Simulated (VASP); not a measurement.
# PtSe2 in VASP: a series of runs

PtSe2 is run at these levels: r2SCAN, HSE06; tasks: single point.

Everything below comes from runs of VASP 6.6.1. Logs are shortened: lines on timing, memory, paths and dates and some standing lists are left out, and cuts for length are marked.

### Step 1. The cell of the first run

The cell holds a slab with vacuum, 3 atoms: a = 3.740 Å, b = 3.740 Å, c = 30.062 Å, α = 90.00°, β = 90.00°, γ = 120.00°.

### Step 2. Single point, r2SCAN (strain +1.0%)

Contents of POSCAR:

```
PtSe2
1.0
    3.7398150361      0.0000000000      0.0000000000
   -1.8699075181      3.2387748267      0.0000000000
    0.0000000000      0.0000000000     30.0620632936
Pt Se
1 2
Direct
    0.0000000000      0.0000000000      0.2993806484
    0.3333333333      0.6666666667      0.3425724777
    0.6666666667      0.3333333333      0.2561888190
```

Contents of INCAR.step1:

```
PREC     = Accurate       # precision mode
ENCUT    = 520            # plane-wave cutoff, eV
ISMEAR   = 0              # smearing method
SIGMA    = 0.01           # smearing width, eV
LREAL    = False          # projectors in reciprocal space
LASPH    = True           # aspherical terms in the spheres
NELM     = 60             # most SCF steps
LDIPOL   = True         
IDIPOL   = 3            
DIPOL    = 0.5 0.5 0.299
NBANDS   = 18             # bands
GGA      = PE             # functional
ALGO     = Normal         # electronic algorithm
EDIFF    = 1E-4           # SCF threshold, eV
LWAVE    = True           # write WAVECAR
LCHARG   = False          # write CHGCAR
```

Contents of INCAR.step2:

```
PREC     = Accurate       # precision mode
ENCUT    = 520            # plane-wave cutoff, eV
EDIFF    = 1E-6           # SCF threshold, eV
ISMEAR   = 0              # smearing method
SIGMA    = 0.01           # smearing width, eV
LREAL    = False          # projectors in reciprocal space
LASPH    = True           # aspherical terms in the spheres
NELM     = 60             # most SCF steps
ALGO     = Normal         # electronic algorithm
ISIF     = 2              # what is computed and relaxed
LWAVE    = False          # write WAVECAR
LCHARG   = False          # write CHGCAR
LDIPOL   = True         
IDIPOL   = 3            
DIPOL    = 0.5 0.5 0.299
METAGGA  = R2SCAN         # meta-GGA
LMIXTAU  = True         
NBANDS   = 18             # bands
ISTART   = 1
```

Contents of KPOINTS:

```
regular mesh
0
Gamma
  12 12 1
```

Potentials or basis: VASP PAW PBE potentials, release 64 (Pt, Se).

On the command line:

```console
$ cat potpaw_PBE.64/Pt/POTCAR potpaw_PBE.64/Se/POTCAR > POTCAR
$ cp INCAR.step1 INCAR
$ mpirun -np 1 vasp_std > vasp.out
$ cp INCAR.step2 INCAR
$ mpirun -np 1 vasp_std > vasp.out
```

OUTCAR:

```text
PREC = Accurate
   ENCUT = 520
   EDIFF = 1E-6
   ISMEAR = 0
   LREAL = False
   LASPH = True
   NELM = 60
   ISIF = 2
   METAGGA = R2SCAN
   ISTART = 1

 ion  position               nearest neighbor table
   1  0.000  0.000  0.299-   2 2.52   2 2.52   2 2.52   3 2.52   3 2.52   3 2.52
   2  0.333  0.667  0.343-   1 2.52   1 2.52   1 2.52
   3  0.667  0.333  0.256-   1 2.52   1 2.52   1 2.52

  LATTYP: Found a hexagonal cell.
 ALAT       =     3.7398150361
 C/A-ratio  =     8.0383823808

  Lattice vectors:

 A1 = (   3.7398150361,   0.0000000000,   0.0000000000)
 A2 = (  -1.8699075181,   3.2387748267,   0.0000000000)
 A3 = (   0.0000000000,   0.0000000000,  30.0620632936)

Analysis of symmetry for initial positions (statically):
=====================================================================
 Subroutine PRICEL returns:
 Original cell was already a primitive cell.

 Routine SETGRP: Setting up the symmetry group for a
 hexagonal supercell.

 Subroutine GETGRP returns: Found 12 space group operations
 (whereof  6 operations were pure point group operations)
 out of a pool of 24 trial point group operations.

The static configuration has the point symmetry C_3v.
 The point group associated with its full space group is D_3d.

Analysis of symmetry for dynamics (positions and initial velocities):
=====================================================================
 Subroutine PRICEL returns:
 Original cell was already a primitive cell.

 Routine SETGRP: Setting up the symmetry group for a
 hexagonal supercell.

 Subroutine GETGRP returns: Found 12 space group operations
 (whereof  6 operations were pure point group operations)
 out of a pool of 24 trial point group operations.

The dynamic configuration has the point symmetry C_3v.
 The point group associated with its full space group is D_3d.

 Subroutine INISYM returns: Found 12 space group operations
 (whereof  6 operations are pure point group operations),
 and found     1 'primitive' translations

----------------------------------------------------------------------------------------

                                     Primitive cell

  volume of cell :     364.1243

  direct lattice vectors                    reciprocal lattice vectors
     3.739815036  0.000000000  0.000000000     0.267392903  0.154379365  0.000000000
    -1.869907518  3.238774827  0.000000000     0.000000000  0.308758729  0.000000000
     0.000000000  0.000000000 30.062063294     0.000000000  0.000000000  0.033264516

  length of vectors
     3.739815036  3.739815036 30.062063294     0.308758729  0.308758729  0.033264516

  position of ions in fractional coordinates (direct lattice)
     0.000000000  0.000000000  0.299380648
     0.333333333  0.666666667  0.342572478
     0.666666667  0.333333333  0.256188819

  ion indices of the primitive-cell ions
   primitive index   ion index
                 1           1
                 2           2
                 3           3

----------------------------------------------------------------------------------------

 KPOINTS: regular mesh

Automatic generation of k-mesh.
 Grid dimensions read from file:
 generate k-points for:   12   12    1

 Generating k-lattice:

  Cartesian coordinates                     Fractional coordinates (reciprocal lattice)
     0.022282742  0.012864947  0.000000000     0.083333333  0.000000000  0.000000000
     0.000000000  0.025729894  0.000000000     0.000000000  0.083333333  0.000000000
     0.000000000  0.000000000  0.033264516     0.000000000  0.000000000  1.000000000

  Length of vectors
     0.025729894  0.025729894  0.033264516

  Shift w.r.t. Gamma in fractional coordinates (k-lattice)
     0.000000000  0.000000000  0.000000000

 Subroutine IBZKPT returns following result:
 ===========================================

 Found     19 irreducible k-points:

 Following reciprocal coordinates:
            Coordinates               Weight
  0.000000  0.000000  0.000000      1.000000
  0.083333  0.000000  0.000000      6.000000
  0.166667  0.000000  0.000000      6.000000
  0.250000  0.000000  0.000000      6.000000
  0.333333  0.000000  0.000000      6.000000
  0.416667 -0.000000  0.000000      6.000000
[... 11 lines left out ...]
  0.333333  0.250000  0.000000     12.000000
  0.333333  0.333333  0.000000      2.000000
   k-points           NKPTS =     19   k-points in BZ     NKDIM =     19   number of bands    NBANDS=     18
   number of dos      NEDOS =    301   number of ions     NIONS =      3
   total plane-waves  NPLWV = 175616
   dimension x,y,z NGX =    28 NGY =   28 NGZ =  224
   dimension x,y,z NGXF=    56 NGYF=   56 NGZF=  448
   ions per type =               1   2
   NGX,Y,Z   is equivalent  to a cutoff of  12.45, 12.45, 12.39 a.u.
   NGXF,Y,Z  is equivalent  to a cutoff of  24.89, 24.89, 24.77 a.u.
 SYSTEM =  unknown system
   PREC   = accura    normal or accurate (medium, high low for compatibility)
   ISTART =      1    job   : 0-new  1-cont  2-samecut
   ICHARG =      0    charge: 1-file 2-atom 10-const
   ISPIN  =      1    spin polarized calculation?
   LNONCOLLINEAR =      F non collinear calculations
   LSORBIT =      F    spin-orbit coupling
   LASPH  =      T    aspherical Exc in radial PAW
   ENCUT  =  520.0 eV  38.22 Ry    6.18 a.u.   6.95  6.95 55.90*2*pi/ulx,y,z
   NELM   =     60;   NELMIN=  2; NELMDL=  0     # of ELM steps
   EDIFF  = 0.1E-05   stopping-criterion for ELM
   LREAL  =      F    real-space projection
   EDIFFG = 0.1E-04   stopping-criterion for IOM
   NSW    =      0    number of steps for IOM
   IBRION =     -1    ionic relax: 0-MD 1-quasi-New 2-CG
   NFREE  =      0    steps in history (QN), initial steepest desc. (CG)
   ISIF   =      2    stress and relaxation
   ISYM   =      2    0-nonsym 1-usesym 2-fastsym
   POTIM  = 0.5000    time-step for ionic-motion
   TEBEG  =    0.0;   TEEND  =   0.0 temperature during run
   PSTRESS=    0.0 pullay stress
   NELECT =      22.0000    total number of electrons
   NUPDOWN=      -1.0000    fix difference up-down
   EMIN   =  10.00;   EMAX   =-10.00  energy-range for DOS
   EFERMI =   0.00;   METHOD = LEGACY
   ISMEAR =     0;   SIGMA  =   0.01  broadening in eV -4-tet -1-fermi 0-gaus
   EFERMI_NEDOS =   21; number of points for ismear=-14 and -15
   IALGO  =     38    algorithm
   IMIX   =      4    mixing-type and parameters
     AMIX     =   0.40;   BMIX     =  1.00
     AMIX_MAG =   1.60;   BMIX_MAG =  1.00
  volume/ion in A,a.u.               =     121.37       819.08
  Fermi-wavevector in a.u.,A,eV,Ry     =   0.642391  1.213942  5.614657  0.412666
  Thomas-Fermi vector in A             =   1.709045
   LORBIT       =      0    0 simple, 1 ext, 2 COOP (PROOUT), +10 PAW based schemes
   METAGGA = R2SCAN    functional components
   LHFCALC =     F    Hartree Fock is set to
   AEXX    =    0.0000 exact exchange contribution
   IVDW    =     0    specifies the selected vdW correction
   LEPSILON=     F    determine dielectric tensor
   LRPA    =     F    only Hartree local field effects (RPA)
 non-spin polarized calculation
 Gauss-broadening in eV      SIGMA  =   0.01
  energy-cutoff  :      520.00
  volume of cell :      364.12
 maximum number of plane-waves:      9839
 NGX is ok and might be reduce to    28
   NGX = 13   NGY = 13   NGZ =111

 dipolmoment           0.000000      0.000000     -0.000001 electrons x Angstroem

 number of electron      21.9999998 magnetization

 dipolmoment           0.000000      0.000000      0.000001 electrons x Angstroem

 Free energy of the ion-electron system (eV)
  ---------------------------------------------------
  ext. energy  EPLUGINS =         0.00000000
  ---------------------------------------------------
  free energy    TOTEN  =       -81.43586866 eV

  energy without entropy =      -81.43586866  energy(sigma->0) =      -81.43586866

 E-fermi :  -4.1298     XC(G=0):  -2.2083

 val. band max:       -4.1841151917   @ k =   0.1667   0.1667   0.0000
 cond. band min:      -2.5585073002   @ k =   0.2500   0.0000   0.0000
 fundamental gap:      1.6256078915
 Fermi energy:        -4.1297818016

 k-point     1 :       0.0000    0.0000    0.0000
  band No.  band energies     occupation
      1     -18.6672      2.00000
      2     -16.7569      2.00000
      3      -9.4333      2.00000
      4      -9.4333      2.00000
      5      -9.3552      2.00000
      6      -7.1211      2.00000
[... 10 lines left out ...]
     17       2.0097      0.00000
     18       2.4179      0.00000

 k-point     2 :       0.0833    0.0000    0.0000
  band No.  band energies     occupation
      1     -18.5902      2.00000
      2     -16.7652      2.00000
      3      -9.4410      2.00000
      4      -9.3847      2.00000
      5      -9.2802      2.00000
      6      -7.2220      2.00000
[... 10 lines left out ...]
     17       2.3418      0.00000
     18       2.5484      0.00000

 k-point     3 :       0.1667    0.0000    0.0000
  band No.  band energies     occupation
      1     -18.3691      2.00000
      2     -16.7891      2.00000
      3      -9.4410      2.00000
      4      -9.2542      2.00000
      5      -9.0703      2.00000
      6      -7.5907      2.00000
[... 10 lines left out ...]
     17       2.5956      0.00000
     18       2.7579      0.00000

 k-point     4 :       0.2500    0.0000    0.0000
  band No.  band energies     occupation
      1     -18.0357      2.00000
      2     -16.8258      2.00000
      3      -9.4227      2.00000
      4      -9.0926      2.00000
      5      -8.8384      2.00000
      6      -8.1363      2.00000
[... 270 lines left out ...]
      4      -9.1052      2.00000
      5      -8.6879      2.00000
      6      -7.9039      2.00000
[... 10 lines left out ...]
     17       4.6716      0.00000
     18       4.7980      0.00000

 k-point    18 :       0.3333    0.2500    0.0000
  band No.  band energies     occupation
      1     -17.0223      2.00000
      2     -16.9426      2.00000
      3      -9.8031      2.00000
      4      -9.1274      2.00000
      5      -8.7654      2.00000
      6      -7.7510      2.00000
[... 10 lines left out ...]
     17       5.1932      0.00000
     18       5.5652      0.00000

 k-point    19 :       0.3333    0.3333    0.0000
  band No.  band energies     occupation
      1     -16.9517      2.00000
      2     -16.9517      2.00000
      3      -9.5780      2.00000
      4      -9.1463      2.00000
      5      -9.1463      2.00000
      6      -7.6695      2.00000
[... 10 lines left out ...]
     17       5.3888      0.00000
     18       5.4411      0.00000

------------------------ aborting loop because EDIFF is reached ----------------------------------------

 vacuum level on the upper side and lower side of the slab       (xc-potential included)        -0.005        -0.005

  FORCE on cell =-STRESS in cart. coord.  units (eV):
  Direction    XX          YY          ZZ          XY          YZ          ZX
  --------------------------------------------------------------------------------------
  -------------------------------------------------------------------------------------
  Total       -0.7363700     -0.7363700      0.0143219      0.0000000      0.0000000     -0.0000000
  in kB       -3.2400894     -3.2400894      0.0630177      0.0000000      0.0000000     -0.0000000
  external PRESSURE =      -2.1390537 kB  Pullay stress =       0.0000000 kB

 VOLUME and BASIS-vectors are now :
 -----------------------------------------------------------------------------
  energy-cutoff  :      520.00
  volume of cell :      364.12
      direct lattice vectors                 reciprocal lattice vectors
     3.739815036  0.000000000  0.000000000     0.267392903  0.154379365  0.000000000
    -1.869907518  3.238774827  0.000000000     0.000000000  0.308758729  0.000000000
     0.000000000  0.000000000 30.062063294     0.000000000  0.000000000  0.033264516

 POSITION                                       TOTAL-FORCE (eV/Angst)
 -----------------------------------------------------------------------------------
      0.00000      0.00000      9.00000        -0.000000      0.000000      0.000000
     -0.00000      2.15918     10.29844         0.000000     -0.000000      0.010484
      1.86991      1.07959      7.70156        -0.000000      0.000000     -0.010484
 -----------------------------------------------------------------------------------
    total drift:                                0.000000     -0.000000      0.000122

  FREE ENERGIE OF THE ION-ELECTRON SYSTEM (eV)
  ---------------------------------------------------
  free  energy   TOTEN  =       -81.4358686605 eV

  energy  without entropy=      -81.4358686605  energy(sigma->0) =      -81.43586866

 vacuum level on the upper side and lower side of the slab         1.847         1.847
```

Run time: 7.3 min. Hardware: 1 thread of AMD EPYC 9R45 (Zen 5), shared host; peak memory 0.49 GiB.

What came out:

```
Free energy            : -81.4359 eV
Largest force          : 0.010 eV/Å
Band gap on the k mesh : 1.63 eV (least direct gap 1.78 eV)
```

Forces in eV/Å, atoms in the order of the input:
```
Pt   0.000  0.000  0.000
Se   0.000  0.000  0.010
Se   0.000  0.000 -0.010
```

Caveat: the cell differs from its parent crystal (strain +1.0%); the PAW data sets were made with another functional, which shifts forces and pressure a little; spin-orbit coupling is left out, which moves the levels of the heavy elements.

### Step 3. Single point, r2SCAN (strain +2.0%)

Contents of POSCAR:

```
PtSe2
1.0
    3.7768429078      0.0000000000      0.0000000000
   -1.8884214539      3.2708419042      0.0000000000
    0.0000000000      0.0000000000     30.0620632936
Pt Se
1 2
Direct
    0.0000000000      0.0000000000      0.2993806484
    0.3333333333      0.6666666667      0.3419396799
    0.6666666667      0.3333333333      0.2568216169
```

Contents of INCAR.step1:

```
SYSTEM = PtSe2
  PREC = Accurate
  ENCUT = 520
  ISMEAR = 0
  SIGMA = 0.01
  LREAL = .False.
  LASPH = .True.
  NELM = 60
  LDIPOL = .True.
  IDIPOL = 3
  DIPOL = 0.5 0.5 0.299
  NBANDS = 18
  GGA = PE
  ALGO = Normal
  EDIFF = 1E-4
  LWAVE = .True.
  LCHARG = .False.
```

Contents of INCAR.step2:

```
SYSTEM = PtSe2
  PREC = Accurate
  ENCUT = 520
  EDIFF = 1E-6
  ISMEAR = 0
  SIGMA = 0.01
  LREAL = .False.
  LASPH = .True.
  NELM = 60
  ALGO = Normal
  ISIF = 2
  LWAVE = .False.
  LCHARG = .True.
  LDIPOL = .True.
  IDIPOL = 3
  DIPOL = 0.5 0.5 0.299
  METAGGA = R2SCAN
  LMIXTAU = .True.
  LELF = .True.
  LVHAR = .True.
  LVACPOTAV = .True.
  NBANDS = 18
  ISTART = 1
```

Contents of KPOINTS:

```
regular mesh
0
Gamma
  12 12 1
  0 0 0
```

Potentials or basis: VASP PAW PBE potentials, release 64 (Pt, Se).

On the command line:

```console
$ cat potpaw_PBE.64/Pt/POTCAR potpaw_PBE.64/Se/POTCAR > POTCAR
$ cp INCAR.step1 INCAR
$ mpirun -np 1 vasp_std > vasp.out
$ cp INCAR.step2 INCAR
$ mpirun -np 1 vasp_std > vasp.out
```

Run time: 5.8 min. Hardware: 1 thread of AMD EPYC 9R45 (Zen 5), shared host; peak memory 0.51 GiB.

Results (log left out):

```yaml
Free_energy: -81.4138 eV
Largest_force: 0.006 eV/Å
Band_gap_on_the_k_mesh: 1.55 eV (least direct gap 1.67 eV)
```

Forces on the atoms (eV/Å):
```
Pt   0.000  0.000  0.000
Se   0.000  0.000  0.006
Se   0.000  0.000 -0.006
```

Levels at points of the mesh, in eV from the valence-band top:
```tsv
k point	band 7	band 8	band 9	band 10	band 11	band 12	band 13	band 14	band 15	band 16
(0.00, 0.00, 0.00)	-2.94	-1.17	-0.49	-0.10	-0.10	3.09	3.09	5.22	5.86	6.07
(0.50, 0.00, 0.00)	-2.49	-2.39	-2.00	-1.99	-1.32	2.50	2.88	5.13	6.83	8.42
```

Caveat: the cell differs from its parent crystal (strain +2.0%); the PAW data sets were made with another functional, which shifts forces and pressure a little; spin-orbit coupling is left out, which moves the levels of the heavy elements.

### Step 4. Single point, HSE06 (strain -4.0%)

Contents of POSCAR:

```
PtSe2
1.0
    3.5546756779      0.0000000000      0.0000000000
   -1.7773378389      3.0784394393      0.0000000000
    0.0000000000      0.0000000000     30.0620632936
Pt Se
1 2
Direct
    0.0000000000      0.0000000000      0.2993806484
    0.3333333333      0.6666666667      0.3459957337
    0.6666666667      0.3333333333      0.2527655630
```

Contents of INCAR.step1:

```
ALGO = Normal
DIPOL = 0.5 0.5 0.299
EDIFF = 1E-5
ENCUT = 520
GGA = PE
IDIPOL = 3
ISIF = 2
ISMEAR = 0
LASPH = T
LCHARG = F
LDIPOL = T
LREAL = F
LWAVE = T
NBANDS = 18
NELM = 60
PREC = Accurate
SIGMA = 0.01
```

Contents of INCAR.step2:

```
ALGO = Normal
DIPOL = 0.5 0.5 0.299
EDIFF = 1E-6
ENCUT = 520
GGA = PE
HFSCREEN = 0.2079
IDIPOL = 3
ISIF = 2
ISMEAR = 0
ISTART = 1
LASPH = T
LCHARG = F
LDIPOL = T
LHFCALC = T
LREAL = F
LWAVE = F
NBANDS = 18
NELM = 60
PREC = Accurate
PRECFOCK = Normal
SIGMA = 0.01
```

Contents of KPOINTS:

```
k-points
0
Gamma
  6 6 1
```

On the command line:

```console
$ cat potpaw_PBE.64/Pt/POTCAR potpaw_PBE.64/Se/POTCAR > POTCAR
$ cp INCAR.step1 INCAR
$ mpirun -np 1 vasp_std > vasp.out
$ cp INCAR.step2 INCAR
$ mpirun -np 1 vasp_std > vasp.out
```

Wall time 18 min (1 thread of Intel Xeon Platinum 8488C (Sapphire Rapids), shared host); peak memory 0.6 GiB.

It converged, with:

| Quantity | Value |
| --- | --- |
| Free energy | -17.1640 eV |
| Largest force | 0.298 eV/Å |
| Band gap on the k mesh | 1.93 eV (least direct gap 2.11 eV) |

Forces on the atoms (eV/Å):
```
Pt   0.000  0.000  0.000
Se   0.000  0.000 -0.298
Se   0.000  0.000  0.298
```

Levels at points of the mesh, in eV from the valence-band top:
```csv
k point,band 9,band 10,band 11,band 12,band 13,band 14
"(0.00, 0.00, 0.00)",-1.42,0.00,0.00,3.49,3.49,4.94
"(0.50, 0.00, 0.00)",-2.83,-2.29,-2.02,3.01,3.16,5.22
```

Caveat: the cell differs from its parent crystal (strain -4.0%); the PAW data sets were made with another functional, which shifts forces and pressure a little; spin-orbit coupling is left out, which moves the levels of the heavy elements.

### Step 5. Overview

```tsv
level	cell	k mesh	grid for exact exchange (PRECFOCK)	share of exact exchange	screening parameter	gap on the mesh (eV)	largest force (eV/Å)
r2SCAN	a = 3.740, b = 3.740, c = 30.062 Å, angles 90.0, 90.0, 120.0°, 3 atoms, strain +1.0%	12 × 12 × 1	-	-	-	1.63	0.01
r2SCAN	a = 3.777, b = 3.777, c = 30.062 Å, angles 90.0, 90.0, 120.0°, 3 atoms, strain +2.0%	12 × 12 × 1	-	-	-	1.55	0.01
HSE06	a = 3.555, b = 3.555, c = 30.062 Å, angles 90.0, 90.0, 120.0°, 3 atoms, strain -4.0%	6 × 6 × 1	Normal	0.25	0.2079 1/Å	1.93	0.30
```

Alike in all rows: task single point; potentials or basis VASP PAW PBE potentials, release 64 (Pt, Se); no spin polarisation; cutoff (eV) 520; smearing gaussian 0.01 eV.

Caveats: the PAW data sets were made with another functional, which shifts forces and pressure a little; spin-orbit coupling is left out, which moves the levels of the heavy elements.

Total energies depend on the potentials used, so only differences within one code and one set of settings carry meaning.
